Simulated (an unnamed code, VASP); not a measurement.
# Two plane-wave programs on TiC

```
Ti C
1.0
     4.33278    0.00000    0.00000
     0.00000   -4.33278    0.00000
     0.00000    0.00000   -4.33278
Ti C
4 4
Direct
  0.00000 0.00000 0.00000
  0.50000 0.50000 0.00000
  0.50000 0.00000 0.50000
  0.00000 0.50000 0.50000
  0.50000 0.00000 0.00000
  0.00000 0.50000 0.00000
  0.00000 0.00000 0.50000
  0.50000 0.50000 0.50000
```

Alike in both runs: task relaxation of cell and atoms; functional PBE; k mesh 8 × 8 × 8; occupations gaussian, width 0.1 eV; no spin polarisation.

|  | VASP | unnamed code |
| --- | --- | --- |
| version | VASP 6.6.1 | unnamed code |
| potentials or method | VASP PAW PBE potentials, release 64 (Ti_sv, C) | scalar-relativistic, plane waves, PAW |
| plane-wave cutoff (eV) | 600 | 420 |
| valence electrons in the cell | 64 | 64 |

```csv
,VASP,unnamed code,unnamed code less VASP
"gap on the k mesh at the Fermi level, each at its own relaxed structure (eV)",none,none,-
relaxed volume (Å³/atom),10.17,10.17,0.000
relaxed length of the cell vector where the two differ most in proportion (Å),4.333,4.333,0.0000
```

A gap of «none» marks a metal or a gap that the smearing closes.

Noted on VASP's run: the relaxation stopped at its first step, so nothing moved.

Time and hardware:

|  | VASP | unnamed code |
| --- | --- | --- |
| wall time | not given | 16 s |
| run on | 1 core | 1 thread |
| processor | Intel Xeon 6975P-C (Granite Rapids) | Arm Neoverse V1 |
| launch command | `mpirun -np 1 vasp_std > vasp.out` | `dft run input.yaml --threads 1 --pin off --max-ram 2560MiB --backend cpu --events-out ev --progress --plain --runs-dir out` |

Each time is that of a single run on a host shared with other jobs, which can slow it. The unnamed code's time covers its whole relaxation, of 2 steps. The unnamed code was a development build. These times show the scale of the cost.
